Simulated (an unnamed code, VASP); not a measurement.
**HRh2: VASP beside the unnamed code**

```
H Rh
1.0
     0.00000    2.57639    2.57639
     2.57639    0.00000    2.57639
     2.57639    2.57639    0.00000
H Rh
1 2
Direct
  0.01022 0.00227 0.98778
  0.25788 0.27523 0.23392
  0.74809 0.74744 0.75025
```

Change from the starting cell: atoms moved at random, drawn with an rms of 0.05 Å.

Alike in both runs: task single point; functional PBE; k mesh 9 × 9 × 9; occupations fermi-dirac, width 0.05 eV; no spin polarisation.

|  | VASP | unnamed code |
| --- | --- | --- |
| version | VASP 6.6.1 | unnamed code |
| potentials or method | VASP PAW PBE potentials, release 64 (H, Rh_pv) | unnamed-code PAW |
| plane-wave cutoff (eV) | 520 | 420 |
| valence electrons in the cell | 31 | 35 |

|  | VASP | unnamed code | unnamed code less VASP |
| --- | --- | --- | --- |
| gap on the k mesh at the Fermi level (eV) | none | none | - |
| pressure (GPa) | 0.9 | 0.9 | -0.03 |
| traceless stress, the component that is largest in VASP (GPa) | 1.53 | 1.51 | -0.026 |
| rms of the force components (eV/Å) | 0.242 | 0.239 | -0.0026 |

Atom by atom the forces differ by 0.003 eV/Å (rms over components). A gap of «none» marks a metal or a gap that the smearing closes. VASP's potentials hold 31 valence electrons a cell and the unnamed code's 35, so a difference there can come from the potentials and not from the codes.

Cost of the runs:

- unnamed code: 7.4 s of wall time on 2 threads of an AMD EPYC 7R43 (Zen 3), started by `dft run input.yaml --threads 2 --pin off --max-ram 5120MiB --backend cpu --events-out ev --progress --plain --runs-dir out`.

Each time is that of a single run on a host shared with other jobs, which can slow it. A run may also have computed things that aren't shown. The unnamed code was a development build. These times show the scale of the cost.
